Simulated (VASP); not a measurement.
# SnO2 (P4_2/mnm) in VASP: relaxation of the atoms with PBE

Aim: the relaxation of the atoms of SnO2 with PBE.

Program: VASP 6.6.1. These are calculated values, not measurements. Logs are shortened: lines on timing, memory, paths and dates and some standing lists are left out, and cuts for length are marked.

**1. The cell of the first run**

It takes space group P4_2/mnm (No. 136, tetragonal). Conventional cell: a = 4.738 Å, b = 4.738 Å, c = 3.155 Å, α = 90.00°, β = 90.00°, γ = 90.00°. Within 2.7 Å of Sn (site symmetry mmm) lie 6 O at 2.05 Å. O (site symmetry m2m) has 3 Sn at 2.05 Å and 1 O at 2.61 Å within 2.7 Å.

**2. Relaxation of the atoms, PBE (z stretched by -1 %)**

Input file INCAR:

```
SYSTEM = SnO2
PREC = Accurate ; ENCUT = 520
EDIFF = 1E-6 ; ISMEAR = -1
SIGMA = 0.02 ; LREAL = .False.
LASPH = .True. ; NELM = 60
ALGO = Normal ; ISIF = 2
LWAVE = .False. ; LCHARG = .False.
GGA = PE ; IBRION = 2
NSW = 80 ; EDIFFG = -0.02
```

Input file KPOINTS:

```
regular mesh
0
Gamma
  7 7 9
  0 0 0
```

Input file POSCAR:

```
SnO2
1.0
    4.7380000000      0.0000000000      0.0000000000
    0.0000000000      4.7380000000      0.0000000000
    0.0000000000      0.0000000000      3.1546350000
Sn O
2 4
Direct
    0.0000000000      0.0000000000      0.0000000000
    0.5000000000      0.5000000000      0.5000000000
    0.3053957314      0.3053957314      0.0000000000
    0.1946042686      0.8053957314      0.5000000000
    0.6946042686      0.6946042686      0.0000000000
    0.8053957314      0.1946042686      0.5000000000
```

Potentials or basis: VASP PAW PBE potentials, release 64 (Sn_d, O).

Started as:

```
cat potpaw_PBE.64/Sn_d/POTCAR potpaw_PBE.64/O/POTCAR > POTCAR
mpirun -np 1 vasp_std > vasp.out
```

OUTCAR:

```text
SYSTEM = SnO2
   PREC = Accurate
   ENCUT = 520
   EDIFF = 1E-6
   ISMEAR = -1
   LREAL = .False.
   LASPH = .True.
   NELM = 60
   ISIF = 2
   GGA = PE
   IBRION = 2
   NSW = 80
   EDIFFG = -0.02

 ion  position               nearest neighbor table
   1  0.000  0.000  0.000-   3 2.05   5 2.05   4 2.05   6 2.05   4 2.05   6 2.05   2 3.70   2 3.70
                             2 3.70   2 3.70   2 3.70   2 3.70   2 3.70   2 3.70
   2  0.500  0.500  0.500-   4 2.05   6 2.05   5 2.05   3 2.05   3 2.05   5 2.05   1 3.70   1 3.70
                             1 3.70   1 3.70   1 3.70   1 3.70   1 3.70   1 3.70
   3  0.305  0.305  0.000-   1 2.05   2 2.05   2 2.05
   4  0.195  0.805  0.500-   2 2.05   1 2.05   1 2.05
   5  0.695  0.695  0.000-   1 2.05   2 2.05   2 2.05
   6  0.805  0.195  0.500-   2 2.05   1 2.05   1 2.05

  LATTYP: Found a simple tetragonal cell.
 ALAT       =     4.7380000000
 C/A-ratio  =     0.6658157450

  Lattice vectors:

 A1 = (   4.7380000000,   0.0000000000,   0.0000000000)
 A2 = (   0.0000000000,   4.7380000000,   0.0000000000)
 A3 = (   0.0000000000,   0.0000000000,   3.1546350000)

Analysis of symmetry for initial positions (statically):
=====================================================================
 Subroutine PRICEL returns:
 Original cell was already a primitive cell.

 Routine SETGRP: Setting up the symmetry group for a
 simple tetragonal supercell.

 Subroutine GETGRP returns: Found 16 space group operations
 (whereof  8 operations were pure point group operations)
 out of a pool of 16 trial point group operations.

The static configuration has the point symmetry D_2h.
 The point group associated with its full space group is D_4h.

Analysis of symmetry for dynamics (positions and initial velocities):
=====================================================================
 Subroutine PRICEL returns:
 Original cell was already a primitive cell.

 Routine SETGRP: Setting up the symmetry group for a
 simple tetragonal supercell.

 Subroutine GETGRP returns: Found 16 space group operations
 (whereof  8 operations were pure point group operations)
 out of a pool of 16 trial point group operations.

The dynamic configuration has the point symmetry D_2h.
 The point group associated with its full space group is D_4h.

 Subroutine INISYM returns: Found 16 space group operations
 (whereof  8 operations are pure point group operations),
 and found     1 'primitive' translations

----------------------------------------------------------------------------------------

                                     Primitive cell

  volume of cell :      70.8173

  direct lattice vectors                    reciprocal lattice vectors
     4.738000000  0.000000000  0.000000000     0.211059519  0.000000000  0.000000000
     0.000000000  4.738000000  0.000000000     0.000000000  0.211059519  0.000000000
     0.000000000  0.000000000  3.154635000     0.000000000  0.000000000  0.316993884

  length of vectors
     4.738000000  4.738000000  3.154635000     0.211059519  0.211059519  0.316993884

  position of ions in fractional coordinates (direct lattice)
     0.000000000  0.000000000  0.000000000
     0.500000000  0.500000000  0.500000000
     0.305395731  0.305395731  0.000000000
     0.194604269  0.805395731  0.500000000
     0.694604269  0.694604269  0.000000000
     0.805395731  0.194604269  0.500000000

  ion indices of the primitive-cell ions
   primitive index   ion index
                 1           1
                 2           2
                 3           3
                 4           4
                 5           5
                 6           6

----------------------------------------------------------------------------------------

 KPOINTS: regular mesh

Automatic generation of k-mesh.
 Grid dimensions read from file:
 generate k-points for:    7    7    9

 Generating k-lattice:

  Cartesian coordinates                     Fractional coordinates (reciprocal lattice)
     0.030151360  0.000000000  0.000000000     0.142857143  0.000000000  0.000000000
     0.000000000  0.030151360  0.000000000     0.000000000  0.142857143  0.000000000
     0.000000000  0.000000000  0.035221543     0.000000000  0.000000000  0.111111111

  Length of vectors
     0.030151360  0.030151360  0.035221543

  Shift w.r.t. Gamma in fractional coordinates (k-lattice)
     0.000000000  0.000000000  0.000000000

 Subroutine IBZKPT returns following result:
 ===========================================

 Found     50 irreducible k-points:

 Following reciprocal coordinates:
            Coordinates               Weight
  0.000000  0.000000  0.000000      1.000000
  0.142857  0.000000  0.000000      4.000000
  0.285714  0.000000  0.000000      4.000000
  0.428571  0.000000  0.000000      4.000000
  0.142857  0.142857  0.000000      4.000000
  0.285714  0.142857  0.000000      8.000000
[... 16 lines left out ...]
  0.285714  0.000000  0.222222      8.000000
  0.428571  0.000000  0.222222      8.000000
 [... further k-points ...]
   k-points           NKPTS =     50   k-points in BZ     NKDIM =     50   number of bands    NBANDS=     31
   number of dos      NEDOS =    301   number of ions     NIONS =      6
   total plane-waves  NPLWV =  31104
   dimension x,y,z NGX =    36 NGY =   36 NGZ =   24
   dimension x,y,z NGXF=    72 NGYF=   72 NGZF=   48
   ions per type =               2   4
   NGX,Y,Z   is equivalent  to a cutoff of  12.63, 12.63, 12.65 a.u.
   NGXF,Y,Z  is equivalent  to a cutoff of  25.26, 25.26, 25.30 a.u.
 SYSTEM =  SnO2
   PREC   = accura    normal or accurate (medium, high low for compatibility)
   ISTART =      0    job   : 0-new  1-cont  2-samecut
   ICHARG =      2    charge: 1-file 2-atom 10-const
   ISPIN  =      1    spin polarized calculation?
   LNONCOLLINEAR =      F non collinear calculations
   LSORBIT =      F    spin-orbit coupling
   LASPH  =      T    aspherical Exc in radial PAW
   ENCUT  =  520.0 eV  38.22 Ry    6.18 a.u.   8.81  8.81  5.87*2*pi/ulx,y,z
   NELM   =     60;   NELMIN=  2; NELMDL= -5     # of ELM steps
   EDIFF  = 0.1E-05   stopping-criterion for ELM
   LREAL  =      F    real-space projection
   EDIFFG = -.2E-01   stopping-criterion for IOM
   NSW    =     80    number of steps for IOM
   IBRION =      2    ionic relax: 0-MD 1-quasi-New 2-CG
   NFREE  =      1    steps in history (QN), initial steepest desc. (CG)
   ISIF   =      2    stress and relaxation
   ISYM   =      2    0-nonsym 1-usesym 2-fastsym
   POTIM  = 0.5000    time-step for ionic-motion
   TEBEG  =    0.0;   TEEND  =   0.0 temperature during run
   PSTRESS=    0.0 pullay stress
   NELECT =      52.0000    total number of electrons
   NUPDOWN=      -1.0000    fix difference up-down
   EMIN   =  10.00;   EMAX   =-10.00  energy-range for DOS
   EFERMI =   0.00;   METHOD = LEGACY
   ISMEAR =    -1;   SIGMA  =   0.02  broadening in eV -4-tet -1-fermi 0-gaus
   EFERMI_NEDOS =   21; number of points for ismear=-14 and -15
   IALGO  =     38    algorithm
   IMIX   =      4    mixing-type and parameters
     AMIX     =   0.40;   BMIX     =  1.00
     AMIX_MAG =   1.60;   BMIX_MAG =  1.00
  volume/ion in A,a.u.               =      11.80        79.65
  Fermi-wavevector in a.u.,A,eV,Ry     =   1.476940  2.791012 29.679095  2.181352
  Thomas-Fermi vector in A             =   2.591405
   LORBIT       =      0    0 simple, 1 ext, 2 COOP (PROOUT), +10 PAW based schemes
   GGA     = PE    functional components
   LHFCALC =     F    Hartree Fock is set to
   AEXX    =    0.0000 exact exchange contribution
   IVDW    =     0    specifies the selected vdW correction
   LEPSILON=     F    determine dielectric tensor
   LRPA    =     F    only Hartree local field effects (RPA)
 conjugate gradient relaxation of ions
 non-spin polarized calculation
  energy-cutoff  :      520.00
  volume of cell :       70.82
 maximum number of plane-waves:      1932
 NGX is ok and might be reduce to    36

--------------------------------------- Ionic step        1  -------------------------------------------

 number of electron      51.9999981 magnetization

 Free energy of the ion-electron system (eV)
  ---------------------------------------------------
  ext. energy  EPLUGINS =         0.00000000
  ---------------------------------------------------
  free energy    TOTEN  =       -37.09611810 eV

  energy without entropy =      -37.09611810  energy(sigma->0) =      -37.09611810

------------------------ aborting loop because EDIFF is reached ----------------------------------------

  FORCE on cell =-STRESS in cart. coord.  units (eV):
  Direction    XX          YY          ZZ          XY          YZ          ZX
  --------------------------------------------------------------------------------------
  -------------------------------------------------------------------------------------
  Total        5.4768802      5.4768802      7.9758120      0.0000000      0.0000000      0.0000000
  in kB      123.9094976    123.9094976    180.4455845      0.0000000      0.0000000      0.0000000
  external PRESSURE =     142.7548599 kB  Pullay stress =       0.0000000 kB
[... 65 lines left out ...]
  energy  without entropy=      -37.0969630626  energy(sigma->0) =      -37.09696306

--------------------------------------- Ionic step        3  -------------------------------------------

 number of electron      51.9999982 magnetization

 Free energy of the ion-electron system (eV)
  ---------------------------------------------------
  ext. energy  EPLUGINS =         0.00000000
  ---------------------------------------------------
  free energy    TOTEN  =       -37.09700000 eV

  energy without entropy =      -37.09700000  energy(sigma->0) =      -37.09700000

 E-fermi :   6.6672     XC(G=0): -11.3102

 val. band max:        6.2680974634   @ k =   0.0000   0.0000   0.0000
 cond. band min:       7.6374015391   @ k =   0.0000   0.0000   0.0000
 fundamental gap:      1.3693040758
 Fermi energy:         6.6672175665

 k-point     1 :       0.0000    0.0000    0.0000
  band No.  band energies     occupation
      1     -14.8805      2.00000
      2     -14.0656      2.00000
      3     -13.7768      2.00000
      4     -13.7457      2.00000
      5     -13.7457      2.00000
      6     -13.6758      2.00000
[... 805 lines left out ...]
     30      14.9867      0.00000
     31      15.7533      0.00000

 [... further k-points ...]
[... 5 lines left out ...]
  --------------------------------------------------------------------------------------
  -------------------------------------------------------------------------------------
  Total        5.4552654      5.4552654      7.8138984      0.0000000      0.0000000      0.0000000
  in kB      123.4204819    123.4204819    176.7824344      0.0000000      0.0000000      0.0000000
  external PRESSURE =     141.2077994 kB  Pullay stress =       0.0000000 kB
[... 21 lines left out ...]
  FREE ENERGIE OF THE ION-ELECTRON SYSTEM (eV)
  ---------------------------------------------------
  free  energy   TOTEN  =       -37.0970000037 eV

  energy  without entropy=      -37.0970000037  energy(sigma->0) =      -37.09700000

 reached required accuracy - stopping structural energy minimisation
```

Run time: 5.5 min. Hardware: 1 thread of Oxide Virtual Turin-like, shared host; peak memory 0.2 GiB.

Results:

* Free energy: -37.0970 eV
* Energy gained by relaxing: 0.1 meV/atom
* Ionic steps: 3
* Pressure after relaxing: 14.1 GPa
* Band gap on the k mesh: 1.37 eV

The path:
| step | energy change (eV) | largest force (eV/Å) | pressure (GPa) |
| --- | --- | --- | --- |
| 1 | 0.0000 | 0.1051 | 14.28 |
| 2 | -0.0008 | 0.0210 | 14.09 |
| 3 | -0.0009 | 0.0002 | 14.12 |

Final structure:
```
CELL_PARAMETERS angstrom
4.73800 0.00000 0.00000
0.00000 4.73800 0.00000
0.00000 0.00000 3.15463
ATOMIC_POSITIONS crystal
Sn 0.00000 0.00000 0.00000
Sn 0.50000 0.50000 0.50000
O 0.30477 0.30477 0.00000
O 0.19523 0.80477 0.50000
O 0.69523 0.69523 0.00000
O 0.80477 0.19523 0.50000
```

Levels at points of the mesh, in eV from the valence-band top:
```
           k point  band 22  band 23  band 24  band 25  band 26  band 27  band 28  band 29  band 30  band 31
(0.00, 0.00, 0.00)    -1.21    -1.21    -0.81    -0.81     0.00     1.37     6.42     6.44     6.44    10.42
```

Caveat: the cell differs from its parent crystal (z stretched by -1 %); spin-orbit coupling is left out, which moves the levels of the heavy elements.
